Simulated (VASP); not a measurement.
# Bi2Se3 (R-3m) in VASP: single point with PBE+D3(BJ)

Aim: the single point of Bi2Se3 with PBE+D3(BJ).

All numbers are computed with VASP 6.6.1; they aren't measurements. Logs are shortened: lines on timing, memory, paths and dates and some standing lists are left out, and cuts for length are marked.

### 1 The cell of the first run

Symmetry: R-3m, No. 166, trigonal system. Conventional cell: a = 4.150 Å, b = 4.150 Å, c = 28.270 Å, α = 90.00°, β = 90.00°, γ = 120.00°. Within 3.8 Å of Bi (site symmetry 3m) lie 6 Se at 2.87 to 3.07 Å. Se (site symmetry -3m) has 6 Bi at 3.07 Å and 12 Se at 4.15 to 4.23 Å within 4.3 Å. Se (site symmetry 3m) has 3 Bi at 2.87 Å and 3 Se at 3.42 Å within 3.8 Å.

### 2 Single point, PBE+D3(BJ)

Contents of INCAR:

```
SYSTEM = Bi2Se3
PREC = Accurate ; ENCUT = 520
EDIFF = 1E-7 ; ISMEAR = 0
SIGMA = 0.1 ; LREAL = .False.
LASPH = .True. ; NELM = 60
ALGO = Normal ; ISIF = 2
LWAVE = .False. ; LCHARG = .False.
GGA = PE ; IVDW = 12
NBANDS = 32
```

Contents of KPOINTS:

```
regular mesh
0
Gamma
  6 6 6
  0 0 0
```

Contents of POSCAR:

```
Bi2Se3
1.0
    2.0750243384      1.1980158604      9.4233162499
   -2.0750243384      1.1980158604      9.4233162499
    0.0000000000     -2.3960317207      9.4233162499
Bi Se
2 3
Direct
    0.4011588665      0.4011588665      0.4011588665
    0.5988411335      0.5988411335      0.5988411335
    0.0000000000      0.0000000000      0.0000000000
    0.2099420281      0.2099420281      0.2099420281
    0.7900579719      0.7900579719      0.7900579719
```

Potentials or basis: VASP PAW PBE potentials, release 64 (Bi_d, Se).

Started as:

```
cat potpaw_PBE.64/Bi_d/POTCAR potpaw_PBE.64/Se/POTCAR > POTCAR
mpirun -np 1 vasp_std > vasp.out
```

OUTCAR:

```text
SYSTEM = Bi2Se3
   PREC = Accurate
   ENCUT = 520
   EDIFF = 1E-7
   ISMEAR = 0
   LREAL = .False.
   LASPH = .True.
   NELM = 60
   ISIF = 2
   GGA = PE
   IVDW = 12
 IVDW          = 12

 ion  position               nearest neighbor table
   1  0.401  0.401  0.401-   5 2.87   5 2.87   5 2.87   3 3.07   3 3.07   3 3.07
   2  0.599  0.599  0.599-   4 2.87   4 2.87   4 2.87   3 3.07   3 3.07   3 3.07
   3  0.000  0.000  0.000-   2 3.07   2 3.07   1 3.07   1 3.07   2 3.07   1 3.07
   4  0.210  0.210  0.210-   2 2.87   2 2.87   2 2.87
   5  0.790  0.790  0.790-   1 2.87   1 2.87   1 2.87

  LATTYP: Found a trigonal (rhomboedric) cell.
 ALAT       =     9.7231608622
 COS(alpha) =     0.9089119418

  Lattice vectors:

 A1 = (   2.0750243384,   1.1980158604,   9.4233162499)
 A2 = (  -2.0750243384,   1.1980158604,   9.4233162499)
 A3 = (   0.0000000000,  -2.3960317207,   9.4233162499)

Analysis of symmetry for initial positions (statically):
=====================================================================
 Subroutine PRICEL returns:
 Original cell was already a primitive cell.

 Routine SETGRP: Setting up the symmetry group for a
 trigonal (rhombohedral) supercell.

 Subroutine GETGRP returns: Found 12 space group operations
 (whereof 12 operations were pure point group operations)
 out of a pool of 12 trial point group operations.

The static configuration has the point symmetry D_3d.

Analysis of symmetry for dynamics (positions and initial velocities):
=====================================================================
 Subroutine PRICEL returns:
 Original cell was already a primitive cell.

 Routine SETGRP: Setting up the symmetry group for a
 trigonal (rhombohedral) supercell.

 Subroutine GETGRP returns: Found 12 space group operations
 (whereof 12 operations were pure point group operations)
 out of a pool of 12 trial point group operations.

The dynamic configuration has the point symmetry D_3d.

 Subroutine INISYM returns: Found 12 space group operations
 (whereof 12 operations are pure point group operations),
 and found     1 'primitive' translations

----------------------------------------------------------------------------------------

                                     Primitive cell

  volume of cell :     140.5532

  direct lattice vectors                    reciprocal lattice vectors
     2.075024338  1.198015860  9.423316250     0.240961029  0.139118915  0.035373251
    -2.075024338  1.198015860  9.423316250    -0.240961029  0.139118915  0.035373251
     0.000000000 -2.396031721  9.423316250     0.000000000 -0.278237830  0.035373251

  length of vectors
     9.723160862  9.723160862  9.723160862     0.280477373  0.280477373  0.280477373

  position of ions in fractional coordinates (direct lattice)
     0.401158866  0.401158866  0.401158866
     0.598841134  0.598841134  0.598841134
     0.000000000  0.000000000  0.000000000
     0.209942028  0.209942028  0.209942028
     0.790057972  0.790057972  0.790057972

  ion indices of the primitive-cell ions
   primitive index   ion index
                 1           1
                 2           2
                 3           3
                 4           4
                 5           5

----------------------------------------------------------------------------------------

 KPOINTS: regular mesh

Automatic generation of k-mesh.
 Grid dimensions read from file:
 generate k-points for:    6    6    6

 Generating k-lattice:

  Cartesian coordinates                     Fractional coordinates (reciprocal lattice)
     0.040160172  0.023186486  0.005895542     0.166666667 -0.000000000 -0.000000000
    -0.040160172  0.023186486  0.005895542    -0.000000000  0.166666667 -0.000000000
     0.000000000 -0.046372972  0.005895542    -0.000000000 -0.000000000  0.166666667

  Length of vectors
     0.046746229  0.046746229  0.046746229

  Shift w.r.t. Gamma in fractional coordinates (k-lattice)
     0.000000000  0.000000000  0.000000000

 Subroutine IBZKPT returns following result:
 ===========================================

 Found     32 irreducible k-points:

 Following reciprocal coordinates:
            Coordinates               Weight
  0.000000  0.000000  0.000000      1.000000
  0.166667  0.000000  0.000000      6.000000
  0.333333  0.000000  0.000000      6.000000
  0.500000  0.000000 -0.000000      3.000000
  0.166667  0.166667  0.000000      6.000000
  0.333333  0.166667  0.000000     12.000000
[... 16 lines left out ...]
  0.500000  0.500000  0.166667      6.000000
 -0.333333  0.500000  0.166667     12.000000
 [... further k-points ...]
   k-points           NKPTS =     32   k-points in BZ     NKDIM =     32   number of bands    NBANDS=     32
   number of dos      NEDOS =    301   number of ions     NIONS =      5
   total plane-waves  NPLWV = 373248
   dimension x,y,z NGX =    72 NGY =   72 NGZ =   72
   dimension x,y,z NGXF=   144 NGYF=  144 NGZF=  144
   ions per type =               2   3
   NGX,Y,Z   is equivalent  to a cutoff of  12.31, 12.31, 12.31 a.u.
   NGXF,Y,Z  is equivalent  to a cutoff of  24.62, 24.62, 24.62 a.u.
 SYSTEM =  Bi2Se3
   PREC   = accura    normal or accurate (medium, high low for compatibility)
   ISTART =      0    job   : 0-new  1-cont  2-samecut
   ICHARG =      2    charge: 1-file 2-atom 10-const
   ISPIN  =      1    spin polarized calculation?
   LNONCOLLINEAR =      F non collinear calculations
   LSORBIT =      F    spin-orbit coupling
   LASPH  =      T    aspherical Exc in radial PAW
   ENCUT  =  520.0 eV  38.22 Ry    6.18 a.u.  18.08 18.08 18.08*2*pi/ulx,y,z
   NELM   =     60;   NELMIN=  2; NELMDL= -5     # of ELM steps
   EDIFF  = 0.1E-06   stopping-criterion for ELM
   LREAL  =      F    real-space projection
   EDIFFG = 0.1E-05   stopping-criterion for IOM
   NSW    =      0    number of steps for IOM
   IBRION =     -1    ionic relax: 0-MD 1-quasi-New 2-CG
   NFREE  =      0    steps in history (QN), initial steepest desc. (CG)
   ISIF   =      2    stress and relaxation
   ISYM   =      2    0-nonsym 1-usesym 2-fastsym
   POTIM  = 0.5000    time-step for ionic-motion
   TEBEG  =    0.0;   TEEND  =   0.0 temperature during run
   PSTRESS=    0.0 pullay stress
   NELECT =      48.0000    total number of electrons
   NUPDOWN=      -1.0000    fix difference up-down
   EMIN   =  10.00;   EMAX   =-10.00  energy-range for DOS
   EFERMI =   0.00;   METHOD = LEGACY
   ISMEAR =     0;   SIGMA  =   0.10  broadening in eV -4-tet -1-fermi 0-gaus
   EFERMI_NEDOS =   21; number of points for ismear=-14 and -15
   IALGO  =     38    algorithm
   IMIX   =      4    mixing-type and parameters
     AMIX     =   0.40;   BMIX     =  1.00
     AMIX_MAG =   1.60;   BMIX_MAG =  1.00
  volume/ion in A,a.u.               =      28.11       189.70
  Fermi-wavevector in a.u.,A,eV,Ry     =   1.144305  2.162422 17.815918  1.309433
  Thomas-Fermi vector in A             =   2.280997
   LORBIT       =      0    0 simple, 1 ext, 2 COOP (PROOUT), +10 PAW based schemes
   GGA     = PE    functional components
   LHFCALC =     F    Hartree Fock is set to
   AEXX    =    0.0000 exact exchange contribution
   IVDW    =    12    specifies the selected vdW correction
   LEPSILON=     F    determine dielectric tensor
   LRPA    =     F    only Hartree local field effects (RPA)
 non-spin polarized calculation
 Gauss-broadening in eV      SIGMA  =   0.10
  energy-cutoff  :      520.00
  volume of cell :      140.55
 maximum number of plane-waves:      3818
   NGX = 37   NGY = 37   NGZ = 37

 number of electron      48.0000001 magnetization

 Free energy of the ion-electron system (eV)
  ---------------------------------------------------
  ext. energy  EPLUGINS =         0.00000000
  ---------------------------------------------------
  free energy    TOTEN  =       -20.14164029 eV

  energy without entropy =      -20.14130877  energy(sigma->0) =      -20.14147453

 E-fermi :   5.1946     XC(G=0):  -9.5575

 val. band max:        5.1271266191   @ k =   0.0000   0.0000   0.0000
 cond. band min:       5.2621018749   @ k =   0.0000   0.0000   0.0000
 fundamental gap:      0.1349752558
 Fermi energy:         5.1946150793

 k-point     1 :       0.0000    0.0000    0.0000
  band No.  band energies     occupation
      1     -18.0522      2.00000
      2     -18.0522      2.00000
      3     -18.0504      2.00000
      4     -18.0504      2.00000
      5     -18.0439      2.00000
      6     -18.0413      2.00000
[... 24 lines left out ...]
     31      10.9015      0.00000
     32      11.9885      0.00000

 k-point     2 :       0.1667    0.0000    0.0000
  band No.  band energies     occupation
      1     -18.0559      2.00000
      2     -18.0534      2.00000
      3     -18.0461      2.00000
      4     -18.0443      2.00000
      5     -18.0404      2.00000
      6     -18.0379      2.00000
[... 24 lines left out ...]
     31      10.1191      0.00000
     32      11.0508      0.00000

 k-point     3 :       0.3333    0.0000    0.0000
  band No.  band energies     occupation
      1     -18.0655      2.00000
      2     -18.0612      2.00000
      3     -18.0443      2.00000
      4     -18.0394      2.00000
      5     -18.0392      2.00000
      6     -18.0359      2.00000
[... 24 lines left out ...]
     31       9.5538      0.00000
     32      11.4790      0.00000

 k-point     4 :       0.5000    0.0000   -0.0000
  band No.  band energies     occupation
      1     -18.0710      2.00000
      2     -18.0656      2.00000
      3     -18.0470      2.00000
      4     -18.0418      2.00000
      5     -18.0396      2.00000
      6     -18.0347      2.00000
[... 654 lines left out ...]
     31       9.6084      0.00000
     32      11.9593      0.00000

 k-point    23 :       0.5000    0.5000    0.1667
  band No.  band energies     occupation
      1     -18.0654      2.00000
      2     -18.0612      2.00000
      3     -18.0443      2.00000
      4     -18.0395      2.00000
      5     -18.0393      2.00000
      6     -18.0358      2.00000
[... 24 lines left out ...]
     31       9.4608      0.00000
     32      11.3060      0.00000

 k-point    24 :      -0.3333    0.5000    0.1667
  band No.  band energies     occupation
      1     -18.0640      2.00000
      2     -18.0600      2.00000
      3     -18.0440      2.00000
      4     -18.0424      2.00000
      5     -18.0391      2.00000
      6     -18.0378      2.00000
[... 24 lines left out ...]
     31      10.0089      0.00000
     32      11.5883      0.00000

 [... further k-points ...]

------------------------ aborting loop because EDIFF is reached ----------------------------------------

 Edisp (eV)   -2.02273

 E8    (eV) :    -0.9154

  FORCE on cell =-STRESS in cart. coord.  units (eV):
  Direction    XX          YY          ZZ          XY          YZ          ZX
  --------------------------------------------------------------------------------------
  -------------------------------------------------------------------------------------
  Total      -0.05353    -0.05353     0.09274     0.00000     0.00000     0.00000
  in kB      -0.61019    -0.61019     1.05712     0.00000     0.00000     0.00000
  external pressure =       -0.05 kB  Pullay stress =        0.00 kB

 VOLUME and BASIS-vectors are now :
 -----------------------------------------------------------------------------
  energy-cutoff  :      520.00
  volume of cell :      140.55
      direct lattice vectors                 reciprocal lattice vectors
     2.075024338  1.198015860  9.423316250     0.240961029  0.139118915  0.035373251
    -2.075024338  1.198015860  9.423316250    -0.240961029  0.139118915  0.035373251
     0.000000000 -2.396031721  9.423316250     0.000000000 -0.278237830  0.035373251

 POSITION                                       TOTAL-FORCE (eV/Angst)
 -----------------------------------------------------------------------------------
      0.00000      0.00000     11.34074         0.000000     -0.000000     -0.022658
      0.00000      0.00000     16.92921         0.000000      0.000000      0.022658
      0.00000      0.00000      0.00000         0.000000      0.000000     -0.000000
      0.00000      0.00000      5.93505         0.000000     -0.000000     -0.003868
      0.00000      0.00000     22.33490         0.000000      0.000000      0.003868
 -----------------------------------------------------------------------------------
    total drift:                                0.000000      0.000000     -0.000000

  FREE ENERGIE OF THE ION-ELECTRON SYSTEM (eV)
  ---------------------------------------------------
  free  energy   TOTEN  =       -22.1643705249 eV

  energy  without entropy=      -22.1640390046  energy(sigma->0) =      -22.16420476
```

Run time: 31 min. Hardware: 1 thread of Intel Xeon 8259CL, shared host; peak memory 0.73 GiB.

What came out:

- Free energy: -22.1644 eV
- Pressure: 0.0 GPa
- Largest force: 0.023 eV/Å
- Band gap on the k mesh: 0.14 eV
- Dispersion energy per atom: -0.405 eV

Forces on the atoms (eV/Å):
```
Bi   0.000  0.000 -0.023
Bi   0.000  0.000  0.023
Se   0.000  0.000  0.000
Se   0.000  0.000 -0.004
Se   0.000  0.000  0.004
```

Stress tensor (GPa, compression positive):
```
-0.06  0.00  0.00
 0.00 -0.06  0.00
 0.00  0.00  0.11
```

Caveat: spin-orbit coupling is left out, which moves the levels of the heavy elements.
